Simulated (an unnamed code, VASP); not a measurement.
**ZnSi2N2 in VASP and in the unnamed code**

```
Zn Si N
1.0
     3.81249    0.00000    0.00000
    -1.90624    3.30171    0.00000
     0.00000    0.00000    6.27180
Zn Si N
1 2 2
Direct
  0.00000 0.00000 0.00000
  0.33333 0.66667 0.62000
  0.66667 0.33333 0.38000
  0.33333 0.66667 0.26000
  0.66667 0.33333 0.74000
```

Change from the starting cell: species swapped into the YbMn2Sb2 type (P-3m1, No. 164).

Alike in both runs: task single point; functional PBE; k mesh 6 × 6 × 4; occupations gaussian, width 0.1 eV; no spin polarisation.

```csv
,VASP,unnamed code
version,VASP 6.6.1,unnamed code
potentials or method,"VASP PAW PBE potentials, release 64 (Zn, Si, N)","scalar-relativistic, plane waves, PAW"
plane-wave cutoff (eV),520,420
valence electrons in the cell,30,30
```

The unnamed code gave:

```
gap on the k mesh at the Fermi level (eV)                     : none
pressure (GPa)                                                : -13.4
traceless stress, the component that is largest in VASP (GPa) : -3.20
rms of the force components (eV/Å)                            : 0.824
```

Task: Estimate VASP's values.

Result: gap on the k mesh at the Fermi level (eV): none; pressure (GPa): -13.4; traceless stress, the component that is largest in VASP (GPa): -3.19; rms of the force components (eV/Å): 0.822.

Atom by atom the forces differ by 0.002 eV/Å (rms over components). A gap of «none» marks a metal or a gap that the smearing closes. The functional is the same, so the differences come from potentials, cutoffs and numerics.

Run times:

- unnamed code: 3.9 s of wall time on 1 thread of an Intel Xeon at 2.7 GHz, started by `dft run input.yaml --threads 1 --pin off --max-ram 2560MiB --backend cpu --events-out ev --progress --plain --runs-dir out`.

Each run was timed once on a shared host, so it is rough. A run may also have computed things that aren't shown. The unnamed code was a development build. These times show the scale of the cost.
